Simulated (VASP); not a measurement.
Wanted: the native input for a VASP 6.6.1 run.

```
Task                   : relaxation of cell and atoms
Functional             : PBE
Potentials or basis    : VASP PAW PBE potentials, release 64 (Tb_3, Y_sv, Pb_d), 4f in core
Cutoff                 : 500 eV
k mesh                 : 4 × 4 × 3
Occupations            : gaussian, width 0.2 eV
Spin                   : no spin polarisation
Dipole correction      : no
Further INCAR settings : ALGO = Normal; EDIFF = 1e-07; IBRION = 2; EDIFFG = -0.08; NSW = 36; ISIF = 3
```

The structure of Tb3YPb lies in POSCAR:

```
Tb3YPb
1.0
    5.2948458600      0.0000000000      0.0000000000
   -2.6474229300      4.5854710300      0.0000000000
    0.0000000000      0.0000000000      6.2758540400
Tb Y Pb
3 1 1
Direct
    0.5000000000      0.0000000000      0.5000000000
    0.0000000000      0.5000000000      0.5000000000
    0.5000000000      0.5000000000      0.5000000000
    0.0000000000      0.0000000000      0.0000000000
    0.0000000000      0.0000000000      0.5000000000
```

The cell was generated, and may not be a known phase.

The input as run:

INCAR

```
SYSTEM = Tb3YPb
  PREC = Accurate
  ENCUT = 500
  EDIFF = 1E-7
  ISMEAR = 0
  SIGMA = 0.2
  LREAL = .FALSE.
  LASPH = .TRUE.
  NELM = 200
  ALGO = Normal
  ISIF = 3
  LWAVE = .FALSE.
  LCHARG = .FALSE.
  GGA = PE
  IBRION = 2
  NSW = 36
  EDIFFG = -0.08
  GGA_COMPAT = .FALSE.
  NELMIN = 4
  LMAXMIX = 6
```

KPOINTS

```
Automatic mesh
0
G
  4 4 3
  0 0 0
```

Potentials or basis: VASP PAW PBE potentials, release 64 (Tb_3, Y_sv, Pb_d), 4f in core.

Launch:

```sh
$ cat potpaw_PBE.64/Tb_3/POTCAR potpaw_PBE.64/Y_sv/POTCAR potpaw_PBE.64/Pb_d/POTCAR > POTCAR
$ mpirun -np 1 vasp_std > vasp.out
```

It gave:

```yaml
Relaxed_volume: 42.47 Å³/atom
Relaxed_cell: a = 6.474 Å, b = 6.474 Å, c = 5.850 Å, α = 90.00°, β = 90.00°, γ = 120.00°
Space_group_after_relaxing_to_0.1_Å: P6/mmm (No. 191)
Energy_gained_by_relaxing: 1548.7 meV/atom
Ionic_steps: 6
Pressure_after_relaxing: 0.1 GPa
Band_gap_on_the_k_mesh: zero (bands 26 and 27 overlap by 0.74 eV)
```

Caveat: the volume moved by over 15 % at a fixed basis, so the end points are rough; spin-orbit coupling is left out, which moves the levels of the heavy elements; the 4f electrons are frozen in the core, so they carry no moment and show no levels.

It took 8.2 min on 1 thread of Intel(R) Xeon(R) 6975P-C (Granite Rapids), with other jobs on the host, peak memory 0.31 GiB.
